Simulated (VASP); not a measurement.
# Si3N4 (I-43d) in VASP: notebook

The runs below take Si3N4 through single point, with PBEsol.

Everything below comes from runs of VASP 6.6.1. Logs are shortened: lines on timing, memory, paths and dates and some standing lists are left out, and cuts for length are marked.

## 1. The cell of the first run

Symmetry: I-43d, No. 220, cubic system. Conventional cell: a = 6.390 Å, b = 6.390 Å, c = 6.390 Å, α = 90.00°, β = 90.00°, γ = 90.00°. Si (site symmetry -4) has 4 N at 1.73 Å within 2.3 Å. N (site symmetry 3) has 3 Si at 1.73 Å within 2.3 Å.

## 2. Single point, PBEsol (9.32 Å³/atom)

Input file INCAR:

```
SYSTEM = Si3N4
ALGO = Normal
EDIFF = 1E-7
ENCUT = 520
GGA = PS
ISIF = 2
ISMEAR = 0
LASPH = .TRUE.
LCHARG = .FALSE.
LREAL = .FALSE.
LWAVE = .FALSE.
NBANDS = 45
NELM = 60
PREC = Accurate
SIGMA = 0.02
```

Input file KPOINTS:

```
k-points
0
G
  6 6 6
  0 0 0
```

Input file POSCAR:

```
Si3N4
1.0
   -3.1949361920      3.1949361920      3.1949361920
    3.1949361920     -3.1949361920      3.1949361920
    3.1949361920      3.1949361920     -3.1949361920
Si N
6 8
Direct
    0.2500000000      0.1250000000      0.8750000000
    0.8750000000      0.2500000000      0.1250000000
    0.7500000000      0.3750000000      0.6250000000
    0.6250000000      0.7500000000      0.3750000000
    0.1250000000      0.8750000000      0.2500000000
    0.3750000000      0.6250000000      0.7500000000
    0.5585841147      0.5585841147      0.5585841147
    0.4414158853      0.5000000000      0.0000000000
    0.5000000000      0.0000000000      0.9414158853
    0.0000000000      0.4414158853      0.5000000000
    0.9414158853      0.5000000000      0.0000000000
    0.0585841147      0.0585841147      0.0585841147
    0.0000000000      0.9414158853      0.5000000000
    0.5000000000      0.0000000000      0.4414158853
```

Potentials or basis: VASP PAW PBE potentials, release 64 (Si, N).

Run with:

```console
cat potpaw_PBE.64/Si/POTCAR potpaw_PBE.64/N/POTCAR > POTCAR
mpirun -np 1 vasp_std > vasp.out
```

OUTCAR:

```text
SYSTEM = Si3N4
   EDIFF = 1E-7
   ENCUT = 520
   GGA = PS
   ISIF = 2
   ISMEAR = 0
   LASPH = .TRUE.
   LREAL = .FALSE.
   NELM = 60
   PREC = Accurate

 ion  position               nearest neighbor table
   1  0.250  0.125  0.875-   8 1.73  12 1.73  13 1.73   9 1.73   6 2.99   2 2.99   4 2.99   2 2.99
                             5 2.99   5 2.99   6 2.99   4 2.99
   2  0.875  0.250  0.125-   9 1.73  10 1.73  11 1.73  12 1.73   5 2.99   5 2.99   6 2.99   1 2.99
                             3 2.99   3 2.99   1 2.99   6 2.99
   3  0.750  0.375  0.625-  11 1.73  14 1.73   7 1.73  10 1.73   6 2.99   6 2.99   5 2.99   2 2.99
                             4 2.99   2 2.99   4 2.99   5 2.99
   4  0.625  0.750  0.375-   7 1.73   8 1.73  13 1.73  14 1.73   6 2.99   1 2.99   3 2.99   3 2.99
                             5 2.99   6 2.99   1 2.99   5 2.99
   5  0.125  0.875  0.250-  12 1.73  14 1.73  13 1.73  11 1.73   4 2.99   3 2.99   1 2.99   1 2.99
                             2 2.99   2 2.99   3 2.99   4 2.99
   6  0.375  0.625  0.750-   7 1.73   9 1.73   8 1.73  10 1.73   4 2.99   2 2.99   4 2.99   1 2.99
                             3 2.99   1 2.99   3 2.99   2 2.99
   7  0.559  0.559  0.559-   4 1.73   6 1.73   3 1.73
   8  0.441  0.500  0.000-   1 1.73   4 1.73   6 1.73
   9  0.500  0.000  0.941-   2 1.73   6 1.73   1 1.73
  10  0.000  0.441  0.500-   2 1.73   3 1.73   6 1.73
  11  0.941  0.500  0.000-   3 1.73   2 1.73   5 1.73
  12  0.059  0.059  0.059-   1 1.73   5 1.73   2 1.73
  13  0.000  0.941  0.500-   1 1.73   4 1.73   5 1.73
  14  0.500  0.000  0.441-   3 1.73   5 1.73   4 1.73

  LATTYP: Found a body centered cubic cell.
 ALAT       =     6.3898723840

  Lattice vectors:

 A1 = (  -3.1949361920,   3.1949361920,   3.1949361920)
 A2 = (   3.1949361920,  -3.1949361920,   3.1949361920)
 A3 = (   3.1949361920,   3.1949361920,  -3.1949361920)

Analysis of symmetry for initial positions (statically):
=====================================================================
 Subroutine PRICEL returns:
 Original cell was already a primitive cell.

 Routine SETGRP: Setting up the symmetry group for a
 body centered cubic supercell.

 Subroutine GETGRP returns: Found 24 space group operations
 (whereof  3 operations were pure point group operations)
 out of a pool of 48 trial point group operations.

The static configuration has the point symmetry C_3 .
 The point group associated with its full space group is T_d .

Analysis of symmetry for dynamics (positions and initial velocities):
=====================================================================
 Subroutine PRICEL returns:
 Original cell was already a primitive cell.

 Routine SETGRP: Setting up the symmetry group for a
 body centered cubic supercell.

 Subroutine GETGRP returns: Found 24 space group operations
 (whereof  3 operations were pure point group operations)
 out of a pool of 48 trial point group operations.

The dynamic configuration has the point symmetry C_3 .
 The point group associated with its full space group is T_d .

 Subroutine INISYM returns: Found 24 space group operations
 (whereof  3 operations are pure point group operations),
 and found     1 'primitive' translations

----------------------------------------------------------------------------------------

                                     Primitive cell

  volume of cell :     130.4507

  direct lattice vectors                    reciprocal lattice vectors
    -3.194936192  3.194936192  3.194936192     0.000000000  0.156497648  0.156497648
     3.194936192 -3.194936192  3.194936192     0.156497648  0.000000000  0.156497648
     3.194936192  3.194936192 -3.194936192     0.156497648  0.156497648  0.000000000

  length of vectors
     5.533791811  5.533791811  5.533791811     0.221321096  0.221321096  0.221321096

  position of ions in fractional coordinates (direct lattice)
     0.250000000  0.125000000  0.875000000
     0.875000000  0.250000000  0.125000000
     0.750000000  0.375000000  0.625000000
     0.625000000  0.750000000  0.375000000
     0.125000000  0.875000000  0.250000000
     0.375000000  0.625000000  0.750000000
     0.558584115  0.558584115  0.558584115
     0.441415885  0.500000000  0.000000000
     0.500000000  0.000000000  0.941415885
     0.000000000  0.441415885  0.500000000
     0.941415885  0.500000000  0.000000000
[... 34 lines left out ...]
     0.026082941  0.026082941  0.000000000     0.000000000  0.000000000  0.166666667

  Length of vectors
     0.036886849  0.036886849  0.036886849

  Shift w.r.t. Gamma in fractional coordinates (k-lattice)
     0.000000000  0.000000000  0.000000000

 Subroutine IBZKPT returns following result:
 ===========================================

 Found     16 irreducible k-points:

 Following reciprocal coordinates:
            Coordinates               Weight
  0.000000  0.000000  0.000000      1.000000
  0.166667  0.000000  0.000000     12.000000
  0.333333  0.000000  0.000000     12.000000
  0.500000  0.000000  0.000000      6.000000
  0.166667  0.166667  0.000000     24.000000
  0.333333  0.166667 -0.000000     48.000000
[... 8 lines left out ...]
  0.500000  0.500000  0.333333     12.000000
  0.500000  0.500000  0.500000      1.000000
   k-points           NKPTS =     16   k-points in BZ     NKDIM =     16   number of bands    NBANDS=     45
   number of dos      NEDOS =    301   number of ions     NIONS =     14
   total plane-waves  NPLWV =  74088
   dimension x,y,z NGX =    42 NGY =   42 NGZ =   42
   dimension x,y,z NGXF=    84 NGYF=   84 NGZF=   84
   ions per type =               6   8
   NGX,Y,Z   is equivalent  to a cutoff of  12.62, 12.62, 12.62 a.u.
   NGXF,Y,Z  is equivalent  to a cutoff of  25.24, 25.24, 25.24 a.u.
 SYSTEM =  Si3N4
   PREC   = accura    normal or accurate (medium, high low for compatibility)
   ISTART =      0    job   : 0-new  1-cont  2-samecut
   ICHARG =      2    charge: 1-file 2-atom 10-const
   ISPIN  =      1    spin polarized calculation?
   LNONCOLLINEAR =      F non collinear calculations
   LSORBIT =      F    spin-orbit coupling
   LASPH  =      T    aspherical Exc in radial PAW
   ENCUT  =  520.0 eV  38.22 Ry    6.18 a.u.  10.29 10.29 10.29*2*pi/ulx,y,z
   NELM   =     60;   NELMIN=  2; NELMDL= -5     # of ELM steps
   EDIFF  = 0.1E-06   stopping-criterion for ELM
   LREAL  =      F    real-space projection
   EDIFFG = 0.1E-05   stopping-criterion for IOM
   NSW    =      0    number of steps for IOM
   IBRION =     -1    ionic relax: 0-MD 1-quasi-New 2-CG
   NFREE  =      0    steps in history (QN), initial steepest desc. (CG)
   ISIF   =      2    stress and relaxation
   ISYM   =      2    0-nonsym 1-usesym 2-fastsym
   POTIM  = 0.5000    time-step for ionic-motion
   TEBEG  =    0.0;   TEEND  =   0.0 temperature during run
   PSTRESS=    0.0 pullay stress
   NELECT =      64.0000    total number of electrons
   NUPDOWN=      -1.0000    fix difference up-down
   EMIN   =  10.00;   EMAX   =-10.00  energy-range for DOS
   EFERMI =   0.00;   METHOD = LEGACY
   ISMEAR =     0;   SIGMA  =   0.02  broadening in eV -4-tet -1-fermi 0-gaus
   EFERMI_NEDOS =   21; number of points for ismear=-14 and -15
   IALGO  =     38    algorithm
   IMIX   =      4    mixing-type and parameters
     AMIX     =   0.40;   BMIX     =  1.00
     AMIX_MAG =   1.60;   BMIX_MAG =  1.00
  volume/ion in A,a.u.               =       9.32        62.88
  Fermi-wavevector in a.u.,A,eV,Ry     =   1.291178  2.439972 22.682810  1.667139
  Thomas-Fermi vector in A             =   2.422964
   LORBIT       =      0    0 simple, 1 ext, 2 COOP (PROOUT), +10 PAW based schemes
   GGA     = PS    functional components
   LHFCALC =     F    Hartree Fock is set to
   AEXX    =    0.0000 exact exchange contribution
   IVDW    =     0    specifies the selected vdW correction
   LEPSILON=     F    determine dielectric tensor
   LRPA    =     F    only Hartree local field effects (RPA)
 non-spin polarized calculation
 Gauss-broadening in eV      SIGMA  =   0.02
  energy-cutoff  :      520.00
  volume of cell :      130.45
 maximum number of plane-waves:      3564
 NGX is ok and might be reduce to    42

 number of electron      64.0000017 magnetization

 Free energy of the ion-electron system (eV)
  ---------------------------------------------------
  ext. energy  EPLUGINS =         0.00000000
  ---------------------------------------------------
  free energy    TOTEN  =      -119.09931804 eV

  energy without entropy =     -119.09931804  energy(sigma->0) =     -119.09931804

 E-fermi :   8.2419     XC(G=0): -11.7706

 val. band max:        8.0730365246   @ k =   0.3333   0.3333   0.0000
 cond. band min:      12.1061823120   @ k =  -0.1667   0.1667   0.1667
 fundamental gap:      4.0331457874
 Fermi energy:         8.2419294780

 k-point     1 :       0.0000    0.0000    0.0000
  band No.  band energies     occupation
      1     -10.4024      2.00000
      2      -7.3344      2.00000
      3      -7.3344      2.00000
      4      -7.3344      2.00000
      5      -6.8167      2.00000
      6      -6.8167      2.00000
[... 741 lines left out ...]
     43      16.9377      0.00000
     44      16.9377      0.00000
 [bands above 44 left out]

------------------------ aborting loop because EDIFF is reached ----------------------------------------

  FORCE on cell =-STRESS in cart. coord.  units (eV):
  Direction    XX          YY          ZZ          XY          YZ          ZX
  --------------------------------------------------------------------------------------
  -------------------------------------------------------------------------------------
  Total        6.9971323      6.9971323      6.9971323      0.0000000      0.0000000     -0.0000000
  in kB       85.9377757     85.9377757     85.9377757      0.0000000      0.0000000     -0.0000000
  external PRESSURE =      85.9377757 kB  Pullay stress =       0.0000000 kB

 VOLUME and BASIS-vectors are now :
 -----------------------------------------------------------------------------
  energy-cutoff  :      520.00
  volume of cell :      130.45
      direct lattice vectors                 reciprocal lattice vectors
    -3.194936192  3.194936192  3.194936192     0.000000000  0.156497648  0.156497648
     3.194936192 -3.194936192  3.194936192     0.156497648  0.000000000  0.156497648
     3.194936192  3.194936192 -3.194936192     0.156497648  0.156497648  0.000000000

 POSITION                                       TOTAL-FORCE (eV/Angst)
 -----------------------------------------------------------------------------------
      2.39620      3.19494     -1.59747         0.000000     -0.000000      0.000000
     -1.59747      2.39620      3.19494         0.000000     -0.000000      0.000000
      0.79873      3.19494      1.59747         0.000000     -0.000000      0.000000
      1.59747      0.79873      3.19494         0.000000     -0.000000      0.000000
      3.19494     -1.59747      2.39620         0.000000     -0.000000      0.000000
      3.19494      1.59747      0.79873         0.000000     -0.000000      0.000000
      1.78464      1.78464      1.78464        -0.000008     -0.000008     -0.000008
      0.18717     -0.18717      3.00776        -0.000008      0.000008      0.000008
      1.41030      4.60523     -1.41030         0.000008      0.000008     -0.000008
      3.00776      0.18717     -0.18717         0.000008     -0.000008      0.000008
     -1.41030      1.41030      4.60523        -0.000008      0.000008      0.000008
      0.18717      0.18717      0.18717        -0.000008     -0.000008     -0.000008
      4.60523     -1.41030      1.41030         0.000008     -0.000008      0.000008
     -0.18717      3.00776      0.18717         0.000008      0.000008     -0.000008
 -----------------------------------------------------------------------------------
    total drift:                               -0.000001     -0.000001     -0.000001

  FREE ENERGIE OF THE ION-ELECTRON SYSTEM (eV)
  ---------------------------------------------------
  free  energy   TOTEN  =      -119.0993180389 eV

  energy  without entropy=     -119.0993180389  energy(sigma->0) =     -119.09931804
```

It took 62 s on 1 thread of AMD EPYC 9R45 (Zen 5), shared host; peak memory 0.24 GiB.

Results:

```yaml
Free_energy: -119.0993 eV
Pressure: 8.6 GPa
Band_gap_on_the_k_mesh: 4.03 eV (least direct gap 4.22 eV)
```

Caveat: the cell stands under pressure; the PAW data sets were made with another functional, which shifts forces and pressure a little. A k mesh can miss the band edges.

## 3. Single point, PBEsol

This run uses another cell than the first one, of 9.61 Å³/atom.

Input file INCAR:

```
SYSTEM = Si3N4
PREC = Accurate
ENCUT = 520
EDIFF = 1E-6
ISMEAR = 0
SIGMA = 0.02
LREAL = .FALSE.
LASPH = .TRUE.
NELM = 100
ALGO = Normal
ISIF = 2
LWAVE = .FALSE.
LCHARG = .TRUE.
GGA = PS
LELF = .TRUE.
LVHAR = .TRUE.
NBANDS = 45
```

Input file KPOINTS:

```
regular mesh
0
G
  6 6 6
  0 0 0
```

Input file POSCAR:

```
Si3N4
1.0
   -3.2275398336      3.2275398336      3.2275398336
    3.2275398336     -3.2275398336      3.2275398336
    3.2275398336      3.2275398336     -3.2275398336
Si N
6 8
Direct
    0.2500000000      0.1250000000      0.8750000000
    0.8750000000      0.2500000000      0.1250000000
    0.7500000000      0.3750000000      0.6250000000
    0.6250000000      0.7500000000      0.3750000000
    0.1250000000      0.8750000000      0.2500000000
    0.3750000000      0.6250000000      0.7500000000
    0.5616923873      0.5616923873      0.5616923873
    0.4383076127      0.5000000000      0.0000000000
    0.5000000000      0.0000000000      0.9383076127
    0.0000000000      0.4383076127      0.5000000000
    0.9383076127      0.5000000000      0.0000000000
    0.0616923873      0.0616923873      0.0616923873
    0.0000000000      0.9383076127      0.5000000000
    0.5000000000      0.0000000000      0.4383076127
```

Potentials or basis: VASP PAW PBE potentials, release 64 (Si, N).

Run with:

```console
cat potpaw_PBE.64/Si/POTCAR potpaw_PBE.64/N/POTCAR > POTCAR
mpirun -np 1 vasp_std > vasp.out
```

It took 57 s on 1 thread of AMD EPYC 9R45 (Zen 5), shared host; peak memory 0.25 GiB.

It converged, with:

| Item | Value |
| --- | --- |
| Free energy | -119.2108 eV |
| Pressure | 0.2 GPa |
| Largest force | 0.006 eV/Å |
| Band gap on the k mesh | 3.97 eV (least direct gap 4.14 eV) |

Forces on the atoms (eV/Å):
```
Si   0.000  0.000  0.000
Si   0.000  0.000  0.000
Si   0.000  0.000  0.000
Si   0.000  0.000  0.000
Si   0.000  0.000  0.000
Si   0.000  0.000  0.000
N   -0.004 -0.004 -0.004
N   -0.004  0.004  0.004
N    0.004  0.004 -0.004
N    0.004 -0.004  0.004
N   -0.004  0.004  0.004
N   -0.004 -0.004 -0.004
N    0.004 -0.004  0.004
N    0.004  0.004 -0.004
```

Levels at points of the mesh, in eV from the valence-band top:
```
           k point  band 30  band 31  band 32  band 33  band 34  band 35
(0.00, 0.00, 0.00)    -0.16    -0.16    -0.06     4.46     4.46     4.62
(0.50, 0.00, 0.00)    -1.31    -0.02    -0.02     4.86     4.86     5.92
(0.50, 0.50, 0.50)    -1.96    -1.23    -1.23     5.30     5.30     5.30
```

Caveat: the PAW data sets were made with another functional, which shifts forces and pressure a little. A k mesh can miss the band edges.

(Part 1 of 2 ends here.)
